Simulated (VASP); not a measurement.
Write the native input for VASP 6.6.1 that does the following.

| Property | Result |
| --- | --- |
| Task | single point |
| Functional | LDA |
| Potentials or basis | VASP PAW LDA potentials, release 64 (Sn_d, Te) |
| Cutoff | 520 eV |
| k mesh | 10 × 10 × 10 |
| Occupations | gaussian, width 0.03 eV |
| Spin | no spin polarisation |
| Dipole correction | no |
| Further INCAR settings | ALGO = Normal; EDIFF = 1e-06; NBANDS = 17 |

The structure of SnTe lies in POSCAR:

```
SnTe
1.0
    0.0000000000      3.2277083381      2.9002596661
    3.2277083381      0.0000000000      2.9002596661
    3.2277083381      3.2277083381      0.0000000000
Sn Te
1 1
Direct
    0.0090907377     -0.0090907377     -0.0090907377
    0.4915426217      0.5084573783      0.5084573783
```

This cell differs from its parent crystal: atoms displaced along a vibrational mode, the cell strained.

The input as run:

INCAR

```
  PREC = Accurate
  ENCUT = 520
  EDIFF = 1E-6
  ISMEAR = 0
  SIGMA = 0.03
  LREAL = F
  LASPH = T
  NELM = 80
  ALGO = Normal
  ISIF = 2
  LWAVE = F
  LCHARG = T
  GGA = CA
  LELF = T
  LVHAR = T
  NBANDS = 17
```

KPOINTS

```
regular mesh
0
Gamma
  10 10 10
```

Potentials or basis: VASP PAW LDA potentials, release 64 (Sn_d, Te).

Launch:

```console
$ cat potpaw_LDA.64/Sn_d/POTCAR potpaw_LDA.64/Te/POTCAR > POTCAR
$ mpirun -np 1 vasp_std > vasp.out
```

It gave:

The pressure is 2.0 GPa, the largest force is 0.042 eV/Å and the band gap on the k mesh is 0.02 eV (least direct gap 0.08 eV).

Caveat: the cell differs from its parent crystal (atoms displaced along a vibrational mode, the cell strained); the stress differs along the axes, from -4 to 14 GPa; semilocal functionals underestimate gaps, and a narrow one can read as zero; spin-orbit coupling is left out, which moves the levels of the heavy elements.

Wall time 66 s on 1 thread of Intel(R) Xeon(R) 6975P-C (Granite Rapids), with other jobs on the host, peak memory 0.3 GiB.
